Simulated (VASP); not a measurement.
# ScAl2As3 (R-3m) in VASP: single point with PBE

Aim: the single point of ScAl2As3 with PBE.

All numbers are computed with VASP 6.6.1; they aren't measurements. Logs are shortened: lines on timing, memory, paths and dates and some standing lists are left out, and cuts for length are marked.

## Step 1: The cell of the first run

The structure is trigonal, space group R-3m (No. 166). The conventional cell has a = 5.880 Å, b = 5.880 Å, c = 12.138 Å, α = 90.00°, β = 90.00°, γ = 120.00°. Sc (site symmetry -3m) has 6 As at 2.64 Å and 6 Al at 3.44 Å within 3.5 Å. Within 3.9 Å of Al (site symmetry 3m) lie 4 Al at 2.95 to 3.57 Å and 9 As at 3.08 to 3.29 Å and 3 Sc at 3.44 Å. As (site symmetry 2/m) has 2 Sc at 2.64 Å and 4 As at 2.94 Å and 6 Al at 3.08 to 3.29 Å within 3.5 Å.

The cell was generated, and may not be a known phase.

## Step 2: Single point, PBE

File INCAR:

```
PREC     = Accurate       # precision mode
ENCUT    = 520            # plane-wave cutoff, eV
EDIFF    = 1E-6           # SCF threshold, eV
ISMEAR   = 0              # smearing method
SIGMA    = 0.1            # smearing width, eV
LREAL    = F              # projectors in reciprocal space
LASPH    = T              # aspherical terms in the spheres
NELM     = 60             # most SCF steps
ALGO     = Normal         # electronic algorithm
ISIF     = 2              # what is computed and relaxed
LWAVE    = F              # write WAVECAR
LCHARG   = F              # write CHGCAR
GGA      = PE             # functional
NBANDS   = 25             # bands
```

File KPOINTS:

```
Automatic mesh
0
Gamma
  12 12 12
```

File POSCAR:

```
ScAl2As3
1.0
    2.9401794915      1.6975134209      4.0460843430
   -2.9401794915      1.6975134209      4.0460843430
    0.0000000000     -3.3950268418      4.0460843430
Sc Al As
1 2 3
Direct
    0.5000000000      0.5000000000      0.5000000000
    0.8784548031      0.8784548031      0.8784548031
    0.1215451969      0.1215451969      0.1215451969
    0.5000000000      0.5000000000      0.0000000000
    0.0000000000      0.5000000000      0.5000000000
    0.5000000000      0.0000000000      0.5000000000
```

Potentials or basis: VASP PAW PBE potentials, release 64 (Sc_sv, Al, As).

Command:

```bash
> cat potpaw_PBE.64/Sc_sv/POTCAR potpaw_PBE.64/Al/POTCAR potpaw_PBE.64/As/POTCAR > POTCAR
> mpirun -np 1 vasp_std > vasp.out
```

OUTCAR:

```text
PREC = Accurate
   ENCUT = 520
   EDIFF = 1E-6
   ISMEAR = 0
   LREAL = F
   LASPH = T
   NELM = 60
   ISIF = 2
   GGA = PE

 ion  position               nearest neighbor table
   1  0.500  0.500  0.500-   5 2.64   6 2.64   6 2.64   5 2.64   4 2.64   4 2.64
   2  0.878  0.878  0.878-   3 2.95   5 3.08   6 3.08   4 3.08
   3  0.122  0.122  0.122-   2 2.95   5 3.08   6 3.08   4 3.08
   4  0.500  0.500  0.000-   1 2.64   1 2.64   3 3.08   2 3.08
   5  0.000  0.500  0.500-   1 2.64   1 2.64   3 3.08   2 3.08
   6  0.500  0.000  0.500-   1 2.64   1 2.64   3 3.08   2 3.08

  LATTYP: Found a trigonal (rhomboedric) cell.
 ALAT       =     5.2817616159
 COS(alpha) =     0.3802449256

  Lattice vectors:

 A1 = (   2.9401794915,   1.6975134209,   4.0460843430)
 A2 = (  -2.9401794915,   1.6975134209,   4.0460843430)
 A3 = (   0.0000000000,  -3.3950268418,   4.0460843430)

Analysis of symmetry for initial positions (statically):
=====================================================================
 Subroutine PRICEL returns:
 Original cell was already a primitive cell.

 Routine SETGRP: Setting up the symmetry group for a
 trigonal (rhombohedral) supercell.

 Subroutine GETGRP returns: Found 12 space group operations
 (whereof 12 operations were pure point group operations)
 out of a pool of 12 trial point group operations.

The static configuration has the point symmetry D_3d.

Analysis of symmetry for dynamics (positions and initial velocities):
=====================================================================
 Subroutine PRICEL returns:
 Original cell was already a primitive cell.

 Routine SETGRP: Setting up the symmetry group for a
 trigonal (rhombohedral) supercell.

 Subroutine GETGRP returns: Found 12 space group operations
 (whereof 12 operations were pure point group operations)
 out of a pool of 12 trial point group operations.

The dynamic configuration has the point symmetry D_3d.

 Subroutine INISYM returns: Found 12 space group operations
 (whereof 12 operations are pure point group operations),
 and found     1 'primitive' translations

----------------------------------------------------------------------------------------

                                     Primitive cell

  volume of cell :     121.1639

  direct lattice vectors                    reciprocal lattice vectors
     2.940179491  1.697513421  4.046084343     0.170057645  0.098182827  0.082384178
[... 96 lines left out ...]
   EDIFFG = 0.1E-04   stopping-criterion for IOM
   NSW    =      0    number of steps for IOM
   IBRION =     -1    ionic relax: 0-MD 1-quasi-New 2-CG
   NFREE  =      0    steps in history (QN), initial steepest desc. (CG)
   ISIF   =      2    stress and relaxation
   ISYM   =      2    0-nonsym 1-usesym 2-fastsym
   POTIM  = 0.5000    time-step for ionic-motion
   TEBEG  =    0.0;   TEEND  =   0.0 temperature during run
   PSTRESS=    0.0 pullay stress
   NELECT =      32.0000    total number of electrons
   NUPDOWN=      -1.0000    fix difference up-down
   EMIN   =  10.00;   EMAX   =-10.00  energy-range for DOS
   EFERMI =   0.00;   METHOD = LEGACY
   ISMEAR =     0;   SIGMA  =   0.10  broadening in eV -4-tet -1-fermi 0-gaus
   EFERMI_NEDOS =   21; number of points for ismear=-14 and -15
   IALGO  =     38    algorithm
   IMIX   =      4    mixing-type and parameters
     AMIX     =   0.40;   BMIX     =  1.00
     AMIX_MAG =   1.60;   BMIX_MAG =  1.00
  volume/ion in A,a.u.               =      20.19       136.28
  Fermi-wavevector in a.u.,A,eV,Ry     =   1.050349  1.984872 15.010405  1.103234
  Thomas-Fermi vector in A             =   2.185349
   LORBIT       =      0    0 simple, 1 ext, 2 COOP (PROOUT), +10 PAW based schemes
   GGA     = PE    functional components
   LHFCALC =     F    Hartree Fock is set to
   AEXX    =    0.0000 exact exchange contribution
   IVDW    =     0    specifies the selected vdW correction
   LEPSILON=     F    determine dielectric tensor
   LRPA    =     F    only Hartree local field effects (RPA)
 non-spin polarized calculation
 Gauss-broadening in eV      SIGMA  =   0.10
  energy-cutoff  :      520.00
  volume of cell :      121.16
 maximum number of plane-waves:      3280
   NGX = 19   NGY = 19   NGZ = 19

 number of electron      32.0000001 magnetization

 Free energy of the ion-electron system (eV)
  ---------------------------------------------------
  ext. energy  EPLUGINS =         0.00000000
  ---------------------------------------------------
  free energy    TOTEN  =       -28.35525055 eV

  energy without entropy =      -28.34295190  energy(sigma->0) =      -28.34910122

 E-fermi :   5.8523     XC(G=0): -10.1265

 val. band max:        5.8523283969   @ k =   0.5000   0.4167   0.0000
 cond. band min:       5.8535583088   @ k =  -0.4167   0.2500  -0.0000
 fundamental gap:      0.0012299119
 Fermi energy:         5.8523486466

 k-point     1 :       0.0000    0.0000    0.0000
  band No.  band energies     occupation
      1     -43.5133      2.00000
      2     -22.2509      2.00000
      3     -22.2195      2.00000
      4     -22.2195      2.00000
      5      -7.4826      2.00000
      6      -3.9308      2.00000
[... 661 lines left out ...]
     24       9.2371      0.00000
     25       9.5475      0.00000

 [... further k-points ...]

------------------------ aborting loop because EDIFF is reached ----------------------------------------

  FORCE on cell =-STRESS in cart. coord.  units (eV):
  Direction    XX          YY          ZZ          XY          YZ          ZX
  --------------------------------------------------------------------------------------
  -------------------------------------------------------------------------------------
  Total        0.1005359      0.1005359      0.1282691      0.0000000      0.0000000      0.0000000
  in kB        1.3294090      1.3294090      1.6961315      0.0000000      0.0000000      0.0000000
  external PRESSURE =       1.4516498 kB  Pullay stress =       0.0000000 kB

 VOLUME and BASIS-vectors are now :
 -----------------------------------------------------------------------------
  energy-cutoff  :      520.00
  volume of cell :      121.16
      direct lattice vectors                 reciprocal lattice vectors
     2.940179491  1.697513421  4.046084343     0.170057645  0.098182827  0.082384178
    -2.940179491  1.697513421  4.046084343    -0.170057645  0.098182827  0.082384178
     0.000000000 -3.395026842  4.046084343     0.000000000 -0.196365654  0.082384178

 POSITION                                       TOTAL-FORCE (eV/Angst)
 -----------------------------------------------------------------------------------
      0.00000      0.00000      6.06913        -0.000000      0.000000      0.000000
      0.00000      0.00000     10.66291         0.000000     -0.000000     -0.001535
      0.00000      0.00000      1.47535         0.000000      0.000000      0.001535
      0.00000      1.69751      4.04608        -0.000000     -0.000000      0.000000
     -1.47009     -0.84876      4.04608         0.000000     -0.000000      0.000000
      1.47009     -0.84876      4.04608         0.000000     -0.000000      0.000000
 -----------------------------------------------------------------------------------
    total drift:                               -0.000000      0.000000     -0.000000

  FREE ENERGIE OF THE ION-ELECTRON SYSTEM (eV)
  ---------------------------------------------------
  free  energy   TOTEN  =       -28.3552505521 eV

  energy  without entropy=      -28.3429518973  energy(sigma->0) =      -28.34910122
```

Wall time 3.6 min (1 thread of AMD EPYC 9R45 (Zen 5), shared host); peak memory 0.62 GiB.

Results:

* Free energy: -28.3553 eV
* Pressure: 0.1 GPa
* Band gap on the k mesh: zero (bands 16 and 17 overlap by 2.96 eV)
